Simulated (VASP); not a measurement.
# Zn16HSe16 (a cell with a defect) in VASP: single point with PBE

Aim: the single point of Zn16HSe16 (a cell with a defect) with PBE.

Program: VASP 6.6.1. These are calculated values, not measurements. Logs are shortened: lines on timing, memory, paths and dates and some standing lists are left out, and cuts for length are marked.

## Step 1: The cell of the first run

The cell holds a defect, 33 atoms: a = 9.812 Å, b = 9.812 Å, c = 9.812 Å, α = 109.47°, β = 109.47°, γ = 109.47°.

## Step 2: Single point, PBE, collinear spin

Contents of INCAR:

```
SYSTEM = Zn16HSe16
ALGO     = Normal         ! electronic algorithm
EDIFF    = 1E-6           ! SCF threshold, eV
ENCUT    = 400            ! plane-wave cutoff, eV
GGA      = PE             ! functional
GGA_COMPAT= .False.      
ISIF     = 2              ! what is computed and relaxed
ISMEAR   = 0              ! smearing method
ISPIN    = 2              ! spin polarisation
LASPH    = .True.         ! aspherical terms in the spheres
LCHARG   = .False.        ! write CHGCAR
LORBIT   = 11             ! projections on sites
LREAL    = Auto         
LWAVE    = .False.        ! write WAVECAR
MAGMOM   = 0 0.01 0.01 0 0 0.07 0 0.01 0.01 0.01 0 0 0.01 0.01 0.01 0.01 0.01 0 0.01 0 0 0.01 0.01 0 0 0.03 0 0 0.01 0.01 0 0 0.35 ! initial moments
NBANDS   = 170            ! bands
NELM     = 200            ! most SCF steps
NUPDOWN  = 1.0            ! fixed moment
PREC     = Accurate       ! precision mode
SIGMA    = 0.01           ! smearing width, eV
```

Contents of KPOINTS:

```
Automatic mesh
0
Gamma
  1 1 1
  0.25 0.25 0.25
```

Contents of POSCAR:

```
Zn16HSe16
1.0
   -5.6648850000      5.6648850000     -5.6648850000
    5.6648850000      5.6648850000      5.6648850000
    5.6648850000     -5.6648850000     -5.6648850000
Zn Se H
16 16 1
Direct
   -0.0030581500      0.0003793559      0.0005276259
   -0.0021900302      0.2500000000      0.7493122881
   -0.0021900302      0.4993122881      0.5000000000
   -0.0030581500      0.7505276259      0.2503793559
    0.2465624940      0.0001482699      0.7496206441
    0.2510100771      0.2500000000      0.5000000000
    0.2465624940      0.4996206441      0.2501482699
    0.2499219901      0.7504021256      0.0004021256
    0.4962200287     -0.0081904495      0.5000000000
    0.4962200287      0.2500000000      0.2418095505
    0.4964142241      0.4998517301     -0.0005276259
    0.4964142241      0.7494723741      0.7498517301
    0.7484976817      0.0006877119      0.2506877119
    0.7495198645      0.2500000000     -0.0004021256
    0.7544104782      0.5081904495      0.7581904495
    0.7495198645      0.7495978744      0.5000000000
   -0.0014482007      0.0008605352      0.2508605352
   -0.0017911365      0.2500000000     -0.0009011233
    0.0001062078      0.5015892330      0.7515892330
   -0.0017911365      0.7490988767      0.5000000000
    0.2461020123     -0.0013890270     -0.0010889280
    0.2476912641      0.2500000000      0.7491394648
    0.2476912641      0.4991394648      0.5000000000
    0.2461020123      0.7489110720      0.2486109730
    0.4974910393      0.0003000989      0.7513890270
    0.5117420259      0.2500000000      0.5000000000
    0.4974910393      0.5013890270      0.2503000989
    0.4991099868      0.7509011233      0.0009011233
    0.7485169747     -0.0015892330      0.5000000000
    0.7485169747      0.2500000000      0.2484107670
    0.7471909404      0.4996999011      0.0010889280
    0.7471909404      0.7510889280      0.7496999011
    0.7001487022      0.2500000000      0.5000000000
```

Potentials or basis: VASP PAW PBE potentials, release 64 (Zn, Se, H).

Run with:

```console
$ cat potpaw_PBE.64/Zn/POTCAR potpaw_PBE.64/Se/POTCAR potpaw_PBE.64/H/POTCAR > POTCAR
$ mpirun -np 1 vasp_std > vasp.out
```

OUTCAR:

```text
SYSTEM = Zn16HSe16
   EDIFF = 1E-6
   ENCUT = 400
   GGA = PE
   ISIF = 2
   ISMEAR = 0
   ISPIN = 2
   LASPH = .True.
   LORBIT = 11
   LREAL = Auto
   NELM = 200
   NUPDOWN = 1.0
   PREC = Accurate

 ion  position               nearest neighbor table
   1  0.997  0.000  0.001-  17 2.45  18 2.45  32 2.45  21 2.46
   2  0.998  0.250  0.749-  18 2.45  22 2.45  19 2.45  29 2.45
   3  0.998  0.499  0.500-  20 2.45  23 2.45  19 2.45  30 2.45
   4  0.997  0.751  0.250-  17 2.45  20 2.45  31 2.45  24 2.46
   5  0.247  0.000  0.750-  22 2.45  20 2.45  21 2.45  25 2.46
   6  0.251  0.250  0.500-  17 2.46  22 2.46  23 2.46  26 2.56
[... 24 lines left out ...]
  31  0.747  0.500  0.001-  15 2.44   4 2.45  14 2.45  11 2.46
  32  0.747  0.751  0.750-  15 2.44   1 2.45  16 2.45  12 2.46
  33  0.700  0.250  0.500-

  LATTYP: Found a body centered cubic cell.
 ALAT       =    11.3297700000

  Lattice vectors:

 A1 = (  -5.6648850000,   5.6648850000,  -5.6648850000)
 A2 = (   5.6648850000,   5.6648850000,   5.6648850000)
 A3 = (   5.6648850000,  -5.6648850000,  -5.6648850000)

Analysis of symmetry for initial positions (statically):
=====================================================================
 Subroutine PRICEL returns:
 Original cell was already a primitive cell.

 Routine SETGRP: Setting up the symmetry group for a
 body centered cubic supercell.

 Subroutine GETGRP returns: Found  6 space group operations
 (whereof  1 operations were pure point group operations)
 out of a pool of 48 trial point group operations.

The static configuration has the point symmetry C_1 .
 The point group associated with its full space group is C_3v.

Analysis of symmetry for dynamics (positions and initial velocities):
=====================================================================
 Subroutine PRICEL returns:
 Original cell was already a primitive cell.

 Routine SETGRP: Setting up the symmetry group for a
 body centered cubic supercell.

 Subroutine GETGRP returns: Found  6 space group operations
 (whereof  1 operations were pure point group operations)
 out of a pool of 48 trial point group operations.

The dynamic configuration has the point symmetry C_1 .
 The point group associated with its full space group is C_3v.

Analysis of structural, dynamic, and magnetic symmetry:
=====================================================================
 Subroutine PRICEL returns:
 Original cell was already a primitive cell.

 Routine SETGRP: Setting up the symmetry group for a
 body centered cubic supercell.

 Subroutine GETGRP returns: Found  6 space group operations
 (whereof  1 operations were pure point group operations)
 out of a pool of 48 trial point group operations.

The overall configuration has the point symmetry C_1 .
 The point group associated with its full space group is C_3v.

 Subroutine INISYM returns: Found  6 space group operations
 (whereof  1 operations are pure point group operations),
 and found     1 'primitive' translations

----------------------------------------------------------------------------------------

                                     Primitive cell

  volume of cell :     727.1655

  direct lattice vectors                    reciprocal lattice vectors
    -5.664885000  5.664885000 -5.664885000     0.000000000  0.088263045 -0.088263045
     5.664885000  5.664885000  5.664885000     0.088263045  0.088263045  0.000000000
     5.664885000 -5.664885000 -5.664885000     0.088263045  0.000000000 -0.088263045

  length of vectors
     9.811868639  9.811868639  9.811868639     0.124822795  0.124822795  0.124822795

  position of ions in fractional coordinates (direct lattice)
     0.996941850  0.000379356  0.000527626
     0.997809970  0.250000000  0.749312288
     0.997809970  0.499312288  0.500000000
     0.996941850  0.750527626  0.250379356
     0.246562494  0.000148270  0.749620644
     0.251010077  0.250000000  0.500000000
[... 25 lines left out ...]
     0.747190940  0.751088928  0.749699901
     0.700148702  0.250000000  0.500000000

  ion indices of the primitive-cell ions
   primitive index   ion index
                 1           1
                 2           2
                 3           3
                 4           4
                 5           5
                 6           6
[... 25 lines left out ...]
                32          32
                33          33

----------------------------------------------------------------------------------------

 KPOINTS: Automatic mesh

Automatic generation of k-mesh.
 Grid dimensions read from file:
 generate k-points for:    1    1    1

 Generating k-lattice:

  Cartesian coordinates                     Fractional coordinates (reciprocal lattice)
     0.000000000  0.088263045 -0.088263045     1.000000000  0.000000000  0.000000000
     0.088263045  0.088263045  0.000000000     0.000000000  1.000000000  0.000000000
     0.088263045  0.000000000 -0.088263045     0.000000000  0.000000000  1.000000000

  Length of vectors
     0.124822795  0.124822795  0.124822795

  Shift w.r.t. Gamma in fractional coordinates (k-lattice)
     0.250000000  0.250000000  0.250000000

 Subroutine IBZKPT returns following result:
 ===========================================

 Found      1 irreducible k-points:

 Following reciprocal coordinates:
            Coordinates               Weight
  0.250000  0.250000  0.250000      2.000000
   k-points           NKPTS =      1   k-points in BZ     NKDIM =      1   number of bands    NBANDS=    170
   number of dos      NEDOS =    301   number of ions     NIONS =     33
   total plane-waves  NPLWV = 262144
   dimension x,y,z NGX =    64 NGY =   64 NGZ =   64
   dimension x,y,z NGXF=   128 NGYF=  128 NGZF=  128
   ions per type =              16  16   1
   NGX,Y,Z   is equivalent  to a cutoff of  10.84, 10.84, 10.84 a.u.
   NGXF,Y,Z  is equivalent  to a cutoff of  21.69, 21.69, 21.69 a.u.
 SYSTEM =  Zn16HSe16
   PREC   = accura    normal or accurate (medium, high low for compatibility)
   ISTART =      0    job   : 0-new  1-cont  2-samecut
   ICHARG =      2    charge: 1-file 2-atom 10-const
   ISPIN  =      2    spin polarized calculation?
   LNONCOLLINEAR =      F non collinear calculations
   LSORBIT =      F    spin-orbit coupling
   LASPH  =      T    aspherical Exc in radial PAW
   ENCUT  =  400.0 eV  29.40 Ry    5.42 a.u.  16.00 16.00 16.00*2*pi/ulx,y,z
   NELM   =    200;   NELMIN=  2; NELMDL= -5     # of ELM steps
   EDIFF  = 0.1E-05   stopping-criterion for ELM
   LREAL  =      T    real-space projection
   EDIFFG = 0.1E-04   stopping-criterion for IOM
   NSW    =      0    number of steps for IOM
   IBRION =     -1    ionic relax: 0-MD 1-quasi-New 2-CG
   NFREE  =      0    steps in history (QN), initial steepest desc. (CG)
   ISIF   =      2    stress and relaxation
   ISYM   =      2    0-nonsym 1-usesym 2-fastsym
   POTIM  = 0.5000    time-step for ionic-motion
   TEBEG  =    0.0;   TEEND  =   0.0 temperature during run
   PSTRESS=    0.0 pullay stress
   NELECT =     289.0000    total number of electrons
   NUPDOWN=       1.0000    fix difference up-down
   EMIN   =  10.00;   EMAX   =-10.00  energy-range for DOS
   EFERMI =   0.00;   METHOD = LEGACY
   ISMEAR =     0;   SIGMA  =   0.01  broadening in eV -4-tet -1-fermi 0-gaus
   EFERMI_NEDOS =   21; number of points for ismear=-14 and -15
   IALGO  =     38    algorithm
   IMIX   =      4    mixing-type and parameters
     AMIX     =   0.40;   BMIX     =  1.00
     AMIX_MAG =   1.60;   BMIX_MAG =  1.00
  volume/ion in A,a.u.               =      22.04       148.70
  Fermi-wavevector in a.u.,A,eV,Ry     =   1.203639  2.274548 19.711406  1.448748
  Thomas-Fermi vector in A             =   2.339387
   LORBIT       =     11    0 simple, 1 ext, 2 COOP (PROOUT), +10 PAW based schemes
   GGA     = PE    functional components
   LHFCALC =     F    Hartree Fock is set to
   AEXX    =    0.0000 exact exchange contribution
   IVDW    =     0    specifies the selected vdW correction
   LEPSILON=     F    determine dielectric tensor
   LRPA    =     F    only Hartree local field effects (RPA)
 spin polarized calculation
 Gauss-broadening in eV      SIGMA  =   0.01
  energy-cutoff  :      400.00
  volume of cell :      727.17
 maximum number of plane-waves:     13172
 NGX is ok and might be reduce to    64
   NGX = 31   NGY = 31   NGZ = 31

 number of electron     289.0000253 magnetization       1.0000138

 Free energy of the ion-electron system (eV)
  ---------------------------------------------------
  ext. energy  EPLUGINS =         0.00000000
  ---------------------------------------------------
  free energy    TOTEN  =       -96.31873203 eV

  energy without entropy =      -96.31873203  energy(sigma->0) =      -96.31873203

 E-fermi :   1.2786     XC(G=0):  -9.3468

 val. band max:        2.6847694380   @ k =   0.2500   0.2500   0.2500
 cond. band min:       3.5684837279   @ k =   0.2500   0.2500   0.2500
 fundamental gap:      0.8837142899
 Fermi energy:         2.7802328836

 spin component 1

 k-point     1 :       0.2500    0.2500    0.2500
  band No.  band energies     occupation
      1     -11.3940      1.00000
      2     -11.2438      1.00000
      3     -11.2438      1.00000
      4     -11.2340      1.00000
      5     -10.8660      1.00000
      6     -10.6943      1.00000
[... 148 lines left out ...]
    155       5.3998      0.00000
    156       5.4013      0.00000
 Fermi energy:         1.2786409821

 spin component 2

 k-point     1 :       0.2500    0.2500    0.2500
  band No.  band energies     occupation
      1     -11.3282      1.00000
      2     -11.2382      1.00000
      3     -11.2382      1.00000
      4     -11.2213      1.00000
      5     -10.8182      1.00000
      6     -10.6912      1.00000
[... 148 lines left out ...]
    155       5.4075      0.00000
    156       5.4152      0.00000
 [bands above 156 left out]

------------------------ aborting loop because EDIFF is reached ----------------------------------------

  FORCE on cell =-STRESS in cart. coord.  units (eV):
  Direction    XX          YY          ZZ          XY          YZ          ZX
  --------------------------------------------------------------------------------------
  -------------------------------------------------------------------------------------
  Total       13.3379453     13.3379453     13.3379453      0.1924277      0.1924277     -0.1924277
  in kB       29.3877427     29.3877427     29.3877427      0.4239796      0.4239796     -0.4239796
  external PRESSURE =      29.3877427 kB  Pullay stress =       0.0000000 kB

 VOLUME and BASIS-vectors are now :
 -----------------------------------------------------------------------------
  energy-cutoff  :      400.00
  volume of cell :      727.17
      direct lattice vectors                 reciprocal lattice vectors
    -5.664885000  5.664885000 -5.664885000     0.000000000  0.088263045 -0.088263045
     5.664885000  5.664885000  5.664885000     0.088263045  0.088263045  0.000000000
     5.664885000 -5.664885000 -5.664885000     0.088263045  0.000000000 -0.088263045

 POSITION                                       TOTAL-FORCE (eV/Angst)
 -----------------------------------------------------------------------------------
     -5.64242      5.64672     -5.64840        -0.007068      0.004805     -0.001757
      0.00851      2.82393     -8.48103        -0.002617      0.002617      0.009230
      0.00851      5.64858     -5.65637        -0.002617     -0.009230     -0.002617
      0.02246      8.48084     -2.81428        -0.007068      0.001757     -0.004805
      2.85061     -2.84893     -5.64242        -0.004805      0.001757     -0.007068
      2.82672      0.00572     -2.83816        -0.005159      0.005159     -0.005159
[... 25 lines left out ...]
      4.26905      4.24062     -4.22488         0.006629      0.000348      0.007407
      0.28240      2.55004     -5.38248        -0.003747      0.003747     -0.003747
 -----------------------------------------------------------------------------------
    total drift:                                0.003628     -0.003640      0.003640

  FREE ENERGIE OF THE ION-ELECTRON SYSTEM (eV)
  ---------------------------------------------------
  free  energy   TOTEN  =       -96.3187320295 eV

  energy  without entropy=      -96.3187320295  energy(sigma->0) =      -96.31873203

 total charge

# of ion       s       p       d       tot
------------------------------------------
    1        0.529   0.450   9.787  10.766
    2        0.532   0.448   9.786  10.766
    3        0.532   0.448   9.786  10.766
    4        0.529   0.450   9.787  10.766
    5        0.529   0.450   9.787  10.766
    6        0.552   0.424   9.778  10.754
[... 25 lines left out ...]
   32        1.432   2.445   0.030   3.907
   33        0.445   0.011   0.000   0.456
--------------------------------------------------
tot         31.917  46.186 157.091 235.193

 magnetization (x)

# of ion       s       p       d       tot
------------------------------------------
    1       -0.000   0.000   0.000   0.000
    2        0.007   0.001   0.001   0.009
    3        0.007   0.001   0.001   0.009
    4       -0.000   0.000   0.000   0.000
    5       -0.000   0.000   0.000   0.000
    6        0.048   0.042  -0.001   0.089
[... 25 lines left out ...]
   32        0.001   0.002   0.000   0.003
   33        0.205   0.001   0.000   0.206
--------------------------------------------------
tot          0.350   0.122   0.040   0.512
```

Wall time 16 min (1 thread of AMD EPYC 7R13, shared host); peak memory 0.81 GiB.

Results:

* Free energy: -96.3187 eV
* Pressure: 2.9 GPa
* Largest force: 0.031 eV/Å
* Net moment: 1.00 μB per cell
* Site moments: Zn +0.00, +0.01, +0.09 (each value once); Se +0.01, +0.00, +0.05 (each value once); H +0.21 μB
* Valence electrons inside the program's atomic spheres: Zn 10.77, 10.75 (each value once); Se 3.90, 3.91, 3.88 (each value once); H 0.46

Forces on the atoms (eV/Å):
```
Zn  -0.007  0.005 -0.002
Zn  -0.003  0.003  0.009
Zn  -0.003 -0.009 -0.003
Zn  -0.007  0.002 -0.005
Zn  -0.005  0.002 -0.007
Zn  -0.005  0.005 -0.005
Zn  -0.005  0.007 -0.002
Zn  -0.003 -0.003  0.003
Zn  -0.004  0.000 -0.004
Zn  -0.004  0.004  0.000
Zn  -0.002  0.005 -0.007
Zn  -0.002  0.007 -0.005
Zn   0.009  0.003 -0.003
Zn   0.003 -0.003 -0.003
Zn   0.000  0.004 -0.004
Zn   0.003  0.003  0.003
Se   0.004  0.006 -0.006
Se  -0.003  0.003  0.003
Se   0.003  0.000  0.000
Se  -0.003 -0.003 -0.003
Se   0.000 -0.007  0.007
Se  -0.006  0.006  0.004
Se  -0.006 -0.004 -0.006
Se   0.000 -0.007  0.007
Se   0.007 -0.007  0.000
Se   0.018 -0.018  0.018
Se   0.007  0.000  0.007
Se   0.003  0.003 -0.003
Se   0.000 -0.003  0.000
Se   0.000  0.000  0.003
Se   0.007 -0.007  0.000
Se   0.007  0.000  0.007
H   -0.004  0.004 -0.004
```

Caveat: the k points lie up to 0.78 Å⁻¹ apart; the total moment is fixed, so each spin has its own Fermi level and the state may be an excited one.
